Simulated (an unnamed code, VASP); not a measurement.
**Si6C: VASP beside the unnamed code**

Contents of INCAR:

```
SYSTEM = Si6C
ALGO     = Normal         ! electronic algorithm
EDIFF    = 1E-7           ! SCF threshold, eV
EDIFFG   = -0.08          ! ionic threshold
ENCUT    = 600            ! plane-wave cutoff, eV
GGA      = PE             ! functional
GGA_COMPAT= .False.      
IBRION   = 2              ! ionic algorithm
ISIF     = 3              ! what is computed and relaxed
ISMEAR   = 0              ! smearing method
LASPH    = .True.         ! aspherical terms in the spheres
LCHARG   = .False.        ! write CHGCAR
LREAL    = .False.        ! projectors in reciprocal space
LWAVE    = .False.        ! write WAVECAR
NELM     = 120            ! most SCF steps
NELMIN   = 4            
NSW      = 36             ! ionic steps
PREC     = Accurate       ! precision mode
SIGMA    = 0.2            ! smearing width, eV
```

File KPOINTS:

```
k-points
0
Gamma
  4 4 4
  0 0 0
```

The input POSCAR:

```
Si6C
1.0
   -3.1000000000      3.1000000000      3.1000000000
    3.1000000000     -3.1000000000      3.1000000000
    3.1000000000      3.1000000000     -3.1000000000
Si C
6 1
Direct
    0.2500000000      0.5000000000      0.7500000000
    0.5000000000      0.2500000000      0.7500000000
    0.5000000000      0.7500000000      0.2500000000
    0.7500000000      0.2500000000      0.5000000000
    0.2500000000      0.7500000000      0.5000000000
    0.7500000000      0.5000000000      0.2500000000
    0.0000000000      0.0000000000      0.0000000000
```

Input for the unnamed code:

```yaml
crystal:
  lattice:
    - [-3.1, 3.1, 3.1]
    - [3.1, -3.1, 3.1]
    - [3.1, 3.1, -3.1]
  atoms:
    - { symbol: Si, position: [0.25, 0.5, 0.75] }
    - { symbol: Si, position: [0.5, 0.25, 0.75] }
    - { symbol: Si, position: [0.5, 0.75, 0.25] }
    - { symbol: Si, position: [0.75, 0.25, 0.5] }
    - { symbol: Si, position: [0.25, 0.75, 0.5] }
    - { symbol: Si, position: [0.75, 0.5, 0.25] }
    - { symbol: C, position: [0.0, 0.0, 0.0] }
basis:
  ecutwfc: 420
kpoints:
  mp_grid: { grid: [4, 4, 4] }
hamiltonian:
  xc: pbe
scf:
  occupations: { method: gaussian, width: 0.2 }
  lower_state_search: "off"
output:
  forces: true
  stress: true
  eigenvalues: true
relax:
  adjacent_minimum: "off"
  f_tol: 0.08
  max_steps: 16
  cell: { stress_tol: 0.8 }
```

Alike in both runs: task relaxation of cell and atoms; functional PBE; k mesh 4 × 4 × 4; occupations gaussian, width 0.2 eV; no spin polarisation.

```csv
,VASP,unnamed code
version,VASP 6.6.1,unnamed code
potentials or method,"VASP PAW PBE potentials, release 64 (Si, C)","scalar-relativistic, plane waves, PAW"
plane-wave cutoff (eV),600,420
valence electrons in the cell,28,28
```

The unnamed code gave:

| Item | Value |
| --- | --- |
| gap on the k mesh at the Fermi level, each at its own relaxed structure (eV) | none |
| relaxed volume (Å³/atom) | 20.97 |
| relaxed length of the cell vector where the two differ most in proportion (Å) | 5.756 |

Estimate VASP's values.

gap on the k mesh at the Fermi level, each at its own relaxed structure (eV): none; relaxed volume (Å³/atom): 20.99; relaxed length of the cell vector where the two differ most in proportion (Å): 5.757.

A gap of «none» marks a metal or a gap that the smearing closes.

Noted on VASP's run: the volume moved by over 15 %.

Cost of the runs:

|  | VASP | unnamed code |
| --- | --- | --- |
| wall time | not given | 5.1 s |
| run on | 1 core | 1 thread |
| processor | Intel Xeon (Emerald Rapids) | Intel Xeon 6975P-C (Granite Rapids) |
| launch command | `mpirun -np 1 vasp_std > vasp.out` | `dft run input.yaml --threads 1 --pin off --max-ram 2560MiB --backend cpu --events-out ev --progress --plain --runs-dir out` |

Each time is that of a single run on a host shared with other jobs, which can slow it. The unnamed code's time covers its whole relaxation, of 5 steps. The unnamed code was a development build.
